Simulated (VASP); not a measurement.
# SiGe (R-3m) in VASP: a series of runs

The runs below take SiGe through single point, with PBE, r2SCAN.

All numbers are computed with VASP 6.6.1; they aren't measurements. Logs are shortened: lines on timing, memory, paths and dates and some standing lists are left out, and cuts for length are marked.

## (1) The cell of the first run

The structure is trigonal, space group R-3m (No. 166). The conventional cell has a = 3.925 Å, b = 3.925 Å, c = 19.232 Å, α = 90.00°, β = 90.00°, γ = 120.00°. Si (site symmetry 3m) has 3 Si at 2.39 Å and 1 Ge at 2.40 Å within 3.2 Å. Ge (site symmetry 3m) has 1 Si at 2.40 Å and 3 Ge at 2.42 Å within 3.2 Å.

## (2) Single point, PBE

INCAR reads:

```
SYSTEM = SiGe
PREC     = Accurate       ! precision mode
ENCUT    = 500            ! plane-wave cutoff, eV
EDIFF    = 1E-6           ! SCF threshold, eV
ISMEAR   = 0              ! smearing method
SIGMA    = 0.01           ! smearing width, eV
LREAL    = .FALSE.        ! projectors in reciprocal space
LASPH    = .TRUE.         ! aspherical terms in the spheres
NELM     = 120            ! most SCF steps
ALGO     = Normal         ! electronic algorithm
ISIF     = 2              ! what is computed and relaxed
LWAVE    = .FALSE.        ! write WAVECAR
LCHARG   = .FALSE.        ! write CHGCAR
GGA      = PE             ! functional
NBANDS   = 26             ! bands
GGA_COMPAT= .FALSE.
```

KPOINTS reads:

```
Automatic mesh
0
G
  4 4 4
  0 0 0
```

POSCAR reads:

```
SiGe
1.0
    1.9627184943      1.1331760510      6.4105976066
   -1.9627184943      1.1331760510      6.4105976066
    0.0000000000     -2.2663521021      6.4105976066
Si Ge
2 2
Direct
    0.1861189418      0.1861189418      0.1861189418
    0.8138810582      0.8138810582      0.8138810582
    0.6889769731      0.6889769731      0.6889769731
    0.3110230269      0.3110230269      0.3110230269
```

Potentials or basis: VASP PAW PBE potentials, release 64 (Si, Ge_d).

Run with:

```console
> cat potpaw_PBE.64/Si/POTCAR potpaw_PBE.64/Ge_d/POTCAR > POTCAR
> mpirun -np 1 vasp_std > vasp.out
```

OUTCAR:

```text
SYSTEM = SiGe
   PREC = Accurate
   ENCUT = 500
   EDIFF = 1E-6
   ISMEAR = 0
   LREAL = .FALSE.
   LASPH = .TRUE.
   NELM = 120
   ISIF = 2
   GGA = PE

 ion  position               nearest neighbor table
   1  0.186  0.186  0.186-   2 2.39   2 2.39   2 2.39   4 2.40
   2  0.814  0.814  0.814-   1 2.39   1 2.39   1 2.39   3 2.40
   3  0.689  0.689  0.689-   2 2.40   4 2.42   4 2.42   4 2.42
   4  0.311  0.311  0.311-   1 2.40   3 2.42   3 2.42   3 2.42

  LATTYP: Found a trigonal (rhomboedric) cell.
 ALAT       =     6.7994200873
 COS(alpha) =     0.8333511668

  Lattice vectors:

 A1 = (   1.9627184943,   1.1331760510,   6.4105976066)
 A2 = (  -1.9627184943,   1.1331760510,   6.4105976066)
 A3 = (   0.0000000000,  -2.2663521021,   6.4105976066)

Analysis of symmetry for initial positions (statically):
=====================================================================
 Subroutine PRICEL returns:
 Original cell was already a primitive cell.

 Routine SETGRP: Setting up the symmetry group for a
 trigonal (rhombohedral) supercell.

 Subroutine GETGRP returns: Found 12 space group operations
 (whereof 12 operations were pure point group operations)
 out of a pool of 12 trial point group operations.

The static configuration has the point symmetry D_3d.

Analysis of symmetry for dynamics (positions and initial velocities):
=====================================================================
 Subroutine PRICEL returns:
 Original cell was already a primitive cell.

 Routine SETGRP: Setting up the symmetry group for a
 trigonal (rhombohedral) supercell.

 Subroutine GETGRP returns: Found 12 space group operations
 (whereof 12 operations were pure point group operations)
 out of a pool of 12 trial point group operations.

The dynamic configuration has the point symmetry D_3d.

 Subroutine INISYM returns: Found 12 space group operations
 (whereof 12 operations are pure point group operations),
 and found     1 'primitive' translations

----------------------------------------------------------------------------------------

                                     Primitive cell

  volume of cell :      85.5471

  direct lattice vectors                    reciprocal lattice vectors
     1.962718494  1.133176051  6.410597607     0.254748708  0.147079235  0.051997232
    -1.962718494  1.133176051  6.410597607    -0.254748708  0.147079235  0.051997232
     0.000000000 -2.266352102  6.410597607     0.000000000 -0.294158470  0.051997232
[... 76 lines left out ...]
   EDIFF  = 0.1E-05   stopping-criterion for ELM
   LREAL  =      F    real-space projection
   EDIFFG = 0.1E-04   stopping-criterion for IOM
   NSW    =      0    number of steps for IOM
   IBRION =     -1    ionic relax: 0-MD 1-quasi-New 2-CG
   NFREE  =      0    steps in history (QN), initial steepest desc. (CG)
   ISIF   =      2    stress and relaxation
   ISYM   =      2    0-nonsym 1-usesym 2-fastsym
   POTIM  = 0.5000    time-step for ionic-motion
   TEBEG  =    0.0;   TEEND  =   0.0 temperature during run
   PSTRESS=    0.0 pullay stress
   NELECT =      36.0000    total number of electrons
   NUPDOWN=      -1.0000    fix difference up-down
   EMIN   =  10.00;   EMAX   =-10.00  energy-range for DOS
   EFERMI =   0.00;   METHOD = LEGACY
   ISMEAR =     0;   SIGMA  =   0.01  broadening in eV -4-tet -1-fermi 0-gaus
   EFERMI_NEDOS =   21; number of points for ismear=-14 and -15
   IALGO  =     38    algorithm
   IMIX   =      4    mixing-type and parameters
     AMIX     =   0.40;   BMIX     =  1.00
     AMIX_MAG =   1.60;   BMIX_MAG =  1.00
  volume/ion in A,a.u.               =      21.39       144.33
  Fermi-wavevector in a.u.,A,eV,Ry     =   1.226800  2.318317 20.477305  1.505039
  Thomas-Fermi vector in A             =   2.361788
   LORBIT       =      0    0 simple, 1 ext, 2 COOP (PROOUT), +10 PAW based schemes
   GGA     = PE    functional components
   LHFCALC =     F    Hartree Fock is set to
   AEXX    =    0.0000 exact exchange contribution
   IVDW    =     0    specifies the selected vdW correction
   LEPSILON=     F    determine dielectric tensor
   LRPA    =     F    only Hartree local field effects (RPA)
 non-spin polarized calculation
 Gauss-broadening in eV      SIGMA  =   0.01
  energy-cutoff  :      500.00
  volume of cell :       85.55
 maximum number of plane-waves:      2184
 NGX is ok and might be reduce to    50
   NGX = 25   NGY = 25   NGZ = 25

 number of electron      35.9999999 magnetization

 Free energy of the ion-electron system (eV)
  ---------------------------------------------------
  ext. energy  EPLUGINS =         0.00000000
  ---------------------------------------------------
  free energy    TOTEN  =       -19.56106675 eV

  energy without entropy =      -19.56106675  energy(sigma->0) =      -19.56106675

 E-fermi :   5.5426     XC(G=0):  -9.6613

 val. band max:        5.4843982870   @ k =   0.0000   0.0000   0.0000
 cond. band min:       5.9919165557   @ k =   0.0000   0.0000   0.0000
 fundamental gap:      0.5075182687
 Fermi energy:         5.5425974447

 k-point     1 :       0.0000    0.0000    0.0000
  band No.  band energies     occupation
      1     -19.1302      2.00000
      2     -19.1302      2.00000
      3     -19.0496      2.00000
      4     -19.0496      2.00000
      5     -18.9812      2.00000
      6     -18.9807      2.00000
[... 366 lines left out ...]
     25      11.3468      0.00000
     26      11.8155      0.00000

------------------------ aborting loop because EDIFF is reached ----------------------------------------

  FORCE on cell =-STRESS in cart. coord.  units (eV):
  Direction    XX          YY          ZZ          XY          YZ          ZX
  --------------------------------------------------------------------------------------
  -------------------------------------------------------------------------------------
  Total        1.4767614      1.4767614      0.6976927      0.0000000     -0.0000000      0.0000000
  in kB       27.6576790     27.6576790     13.0668112      0.0000000     -0.0000000      0.0000000
  external PRESSURE =      22.7940564 kB  Pullay stress =       0.0000000 kB

 VOLUME and BASIS-vectors are now :
 -----------------------------------------------------------------------------
  energy-cutoff  :      500.00
  volume of cell :       85.55
      direct lattice vectors                 reciprocal lattice vectors
     1.962718494  1.133176051  6.410597607     0.254748708  0.147079235  0.051997232
    -1.962718494  1.133176051  6.410597607    -0.254748708  0.147079235  0.051997232
     0.000000000 -2.266352102  6.410597607     0.000000000 -0.294158470  0.051997232

 POSITION                                       TOTAL-FORCE (eV/Angst)
 -----------------------------------------------------------------------------------
      0.00000     -0.00000      3.57940         0.000000      0.000000     -0.077442
      0.00000     -0.00000     15.65239         0.000000     -0.000000      0.077442
      0.00000     -0.00000     13.25026         0.000000     -0.000000      0.072366
      0.00000     -0.00000      5.98153         0.000000      0.000000     -0.072366
 -----------------------------------------------------------------------------------
    total drift:                                0.000000      0.000000     -0.000000

  FREE ENERGIE OF THE ION-ELECTRON SYSTEM (eV)
  ---------------------------------------------------
  free  energy   TOTEN  =       -19.5610667530 eV

  energy  without entropy=      -19.5610667530  energy(sigma->0) =      -19.56106675
```

OSZICAR:

```text
N       E                     dE             d eps       ncg     rms          rms(c)
DAV:   1     0.261063264067E+03    0.26106E+03   -0.17379E+04   788   0.283E+03
DAV:   2     0.214789816272E+02   -0.23958E+03   -0.23103E+03   684   0.621E+02
DAV:   3    -0.181695930787E+02   -0.39649E+02   -0.39201E+02   808   0.151E+02
DAV:   4    -0.197969305529E+02   -0.16273E+01   -0.16236E+01   832   0.343E+01
DAV:   5    -0.198298670487E+02   -0.32936E-01   -0.32924E-01   844   0.535E+00    0.578E+00
DAV:   6    -0.196459090149E+02    0.18396E+00   -0.82428E-02   788   0.175E+00    0.347E+00
DAV:   7    -0.195568117096E+02    0.89097E-01   -0.17006E-01   736   0.245E+00    0.220E-01
DAV:   8    -0.195603896726E+02   -0.35780E-02   -0.16482E-02   824   0.123E+00    0.101E-01
DAV:   9    -0.195608905338E+02   -0.50086E-03   -0.12326E-03   760   0.257E-01    0.760E-02
DAV:  10    -0.195609972903E+02   -0.10676E-03   -0.11177E-04   912   0.664E-02    0.419E-02
DAV:  11    -0.195610659221E+02   -0.68632E-04   -0.10179E-04   614   0.402E-02    0.636E-03
DAV:  12    -0.195610667530E+02   -0.83093E-06   -0.52954E-06   638   0.146E-02
   1 F= -.19561067E+02 E0= -.19561067E+02  d E =-.343641E-18
```

stdout:

```text
POSCAR found type information on POSCAR SiGe
 POSCAR found :  2 types and       4 ions
 scaLAPACK will be used
 LDA part: xc-table for (Slater+PW92), standard interpolation
 POSCAR, INCAR and KPOINTS ok, starting setup
 FFT: planning ... GRIDC
 FFT: planning ... GRID_SOFT
 FFT: planning ... GRID
 WAVECAR not read
 entering main loop
```

Run time: 45 s. Hardware: 1 thread of Intel Xeon Platinum 8375C at 2.90GHz (Ice Lake), shared host; peak memory 0.34 GiB.

Results:

```yaml
Free_energy: -19.5611 eV
Pressure: 2.3 GPa
Largest_force: 0.077 eV/Å
Band_gap_on_the_k_mesh: 0.51 eV
```

Forces on the atoms (eV/Å):
```
Si   0.000  0.000 -0.077
Si   0.000  0.000  0.077
Ge   0.000  0.000  0.072
Ge   0.000  0.000 -0.072
```

Stress tensor (GPa, compression positive):
```
2.77 0.00 0.00
0.00 2.77 0.00
0.00 0.00 1.31
```

Caveat: the k points lie up to 0.47 Å⁻¹ apart; semilocal functionals underestimate gaps, and a narrow one can read as zero. A k mesh can miss the band edges.

## (3) Single point, PBE

INCAR reads:

```
PREC = Accurate ; ENCUT = 500
EDIFF = 1E-6 ; ISMEAR = 0
SIGMA = 0.01 ; LREAL = F
LASPH = T ; NELM = 120
ALGO = Normal ; ISIF = 2
LWAVE = F ; LCHARG = F
GGA = PE ; NBANDS = 26
GGA_COMPAT = F
```

KPOINTS reads:

```
Automatic mesh
0
Gamma
  4 4 4
```

POSCAR is that of step 2.

Potentials or basis: VASP PAW PBE potentials, release 64 (Si, Ge_d).

Run with:

```console
> cat potpaw_PBE.64/Si/POTCAR potpaw_PBE.64/Ge_d/POTCAR > POTCAR
> mpirun -np 1 vasp_std > vasp.out
```

It took 44 s on 1 thread of Intel Xeon Platinum 8375C at 2.90GHz (Ice Lake), shared host; peak memory 0.34 GiB.

It converged, with:

```
Free energy            : -19.5611 eV
Pressure               : 2.3 GPa
Largest force          : 0.077 eV/Å
Band gap on the k mesh : 0.51 eV
```

Forces on the atoms (eV/Å):
```
Si   0.000  0.000 -0.077
Si   0.000  0.000  0.077
Ge   0.000  0.000  0.072
Ge   0.000  0.000 -0.072
```

Stress tensor (GPa, compression positive):
```
2.77 0.00 0.00
0.00 2.77 0.00
0.00 0.00 1.31
```

Levels at points of the mesh, in eV from the valence-band top:
| k point | band 16 | band 17 | band 18 | band 19 | band 20 | band 21 |
| --- | --- | --- | --- | --- | --- | --- |
| (0.00, 0.00, 0.00) | -0.12 | 0.00 | 0.00 | 0.51 | 1.66 | 2.30 |
| (0.50, 0.00, 0.00) | -3.68 | -2.62 | -2.21 | 1.00 | 1.78 | 4.09 |
| (0.50, 0.50, 0.00) | -3.07 | -1.42 | -1.37 | 0.56 | 0.62 | 0.74 |
| (0.50, 0.50, 0.50) | -1.26 | -0.61 | -0.61 | 1.20 | 1.32 | 3.01 |

Caveat: the k points lie up to 0.47 Å⁻¹ apart; semilocal functionals underestimate gaps, and a narrow one can read as zero.

## (4) Single point, r2SCAN

POSCAR is that of step 3.

INCAR.step1 reads:

```
SYSTEM = SiGe
  PREC = Accurate
  ENCUT = 550
  ISMEAR = 0
  SIGMA = 0.01
  LREAL = .False.
  LASPH = .True.
  NELM = 120
  NBANDS = 26
  GGA = PE
  ALGO = Normal
  EDIFF = 1E-5
  LWAVE = .True.
  LCHARG = .False.
  GGA_COMPAT = .False.
```

INCAR.step2 reads:

```
SYSTEM = SiGe
  PREC = Accurate
  ENCUT = 550
  EDIFF = 1E-6
  ISMEAR = 0
  SIGMA = 0.01
  LREAL = .False.
  LASPH = .True.
  NELM = 120
  ALGO = Normal
  ISIF = 2
  LWAVE = .False.
  LCHARG = .True.
  METAGGA = R2SCAN
  LMIXTAU = .True.
  LELF = .True.
  LVHAR = .True.
  NBANDS = 26
  ISTART = 1
  GGA_COMPAT = .False.
```

KPOINTS reads:

```
regular mesh
0
Gamma
  4 4 4
  0 0 0
```

Run with:

```console
> cat potpaw_PBE.64/Si/POTCAR potpaw_PBE.64/Ge_d/POTCAR > POTCAR
> cp INCAR.step1 INCAR
> mpirun -np 1 vasp_std > vasp.out
> cp INCAR.step2 INCAR
> mpirun -np 1 vasp_std > vasp.out
```

It took 4.6 min on 1 thread of Intel Xeon Platinum 8375C at 2.90GHz (Ice Lake), shared host; peak memory 0.43 GiB.

It converged, with:

| Property | Result |
| --- | --- |
| Free energy | -45.0271 eV |
| Pressure | 0.1 GPa |
| Largest force | 0.025 eV/Å |
| Band gap on the k mesh | 0.77 eV (least direct gap 0.80 eV) |

Forces in eV/Å, atoms in the order of the input:
```
Si   0.000  0.000 -0.025
Si   0.000  0.000  0.025
Ge   0.000  0.000  0.013
Ge   0.000  0.000 -0.013
```

Stress tensor (GPa, compression positive):
```
 0.56  0.00  0.00
 0.00  0.56  0.00
 0.00  0.00 -0.83
```

Levels at points of the mesh, in eV from the valence-band top:
```
           k point  band 14  band 15  band 16  band 17  band 18  band 19  band 20  band 21  band 22  band 23
(0.00, 0.00, 0.00)    -1.59    -1.59    -0.11     0.00     0.00     0.80     2.14     2.50     2.50     2.78
(0.50, 0.00, 0.00)    -7.09    -3.95    -3.82    -2.74    -2.32     1.24     2.03     4.44     4.91     5.71
(0.50, 0.50, 0.00)    -7.60    -3.26    -3.22    -1.49    -1.45     0.77     0.83     1.04     3.65     3.82
(0.50, 0.50, 0.50)    -4.29    -1.32    -1.32    -0.65    -0.65     1.54     1.62     3.26     3.26     4.13
```

Caveat: the k points lie up to 0.47 Å⁻¹ apart; semilocal functionals underestimate gaps, and a narrow one can read as zero; the PAW data sets were made with another functional, which shifts forces and pressure a little.

## (5) Single point, PBE

INCAR reads:

```
SYSTEM = SiGe
PREC = Accurate
ENCUT = 500
EDIFF = 1E-6
ISMEAR = 0
SIGMA = 0.01
LREAL = .FALSE.
LASPH = .TRUE.
NELM = 120
ALGO = Normal
ISIF = 2
LWAVE = .FALSE.
LCHARG = .TRUE.
GGA = PE
LELF = .TRUE.
LVHAR = .TRUE.
NBANDS = 26
GGA_COMPAT = .FALSE.
```

KPOINTS reads:

```
Automatic mesh
0
G
  6 6 6
  0 0 0
```

POSCAR is that of step 4.

Run with:

```console
> cat potpaw_PBE.64/Si/POTCAR potpaw_PBE.64/Ge_d/POTCAR > POTCAR
> mpirun -np 1 vasp_std > vasp.out
```

Wall time 1.9 min (1 thread of Intel Xeon Platinum 8375C at 2.90GHz (Ice Lake), shared host); peak memory 0.36 GiB.

Results (log left out):

| Quantity | Value |
| --- | --- |
| Free energy | -19.7505 eV |
| Pressure | 2.1 GPa |
| Largest force | 0.074 eV/Å |
| Band gap on the k mesh | 0.51 eV |

Forces in eV/Å, atoms in the order of the input:
```
Si   0.000  0.000 -0.074
Si   0.000  0.000  0.074
Ge   0.000  0.000  0.069
Ge   0.000  0.000 -0.069
```

Stress tensor (GPa, compression positive):
```
2.20 0.00 0.00
0.00 2.20 0.00
0.00 0.00 2.03
```

Levels at points of the mesh, in eV from the valence-band top:
```csv
k point,band 16,band 17,band 18,band 19,band 20,band 21
"(0.00, 0.00, 0.00)",-0.12,0.00,0.00,0.51,1.66,2.31
"(0.50, 0.00, 0.00)",-3.68,-2.62,-2.20,1.01,1.78,4.10
"(0.50, 0.50, 0.00)",-3.07,-1.42,-1.37,0.56,0.62,0.74
"(0.50, 0.50, 0.50)",-1.27,-0.60,-0.60,1.21,1.33,3.01
```

Caveat: semilocal functionals underestimate gaps, and a narrow one can read as zero. A k mesh can miss the band edges.

## (6) The runs side by side

| level | k mesh | cutoff (eV) | gap on the mesh (eV) | pressure (GPa) | largest force (eV/Å) |
| --- | --- | --- | --- | --- | --- |
| PBE | 4 × 4 × 4 | 500 | 0.51 | 2.3 | 0.08 |
| r2SCAN | 4 × 4 × 4 | 550 | 0.77 | 0.1 | 0.03 |
| PBE | 6 × 6 × 6 | 500 | 0.51 | 2.1 | 0.07 |

Alike in all rows: task single point; potentials or basis VASP PAW PBE potentials, release 64 (Si, Ge_d); no spin polarisation; cell as given; smearing gaussian 0.01 eV.

Caveats: some runs use coarse meshes; semilocal functionals underestimate gaps, and a narrow one can read as zero; the PAW data sets were made with another functional, which shifts forces and pressure a little (at least some runs).

Total energies depend on the potentials used, so only differences within one code and one set of settings carry meaning.
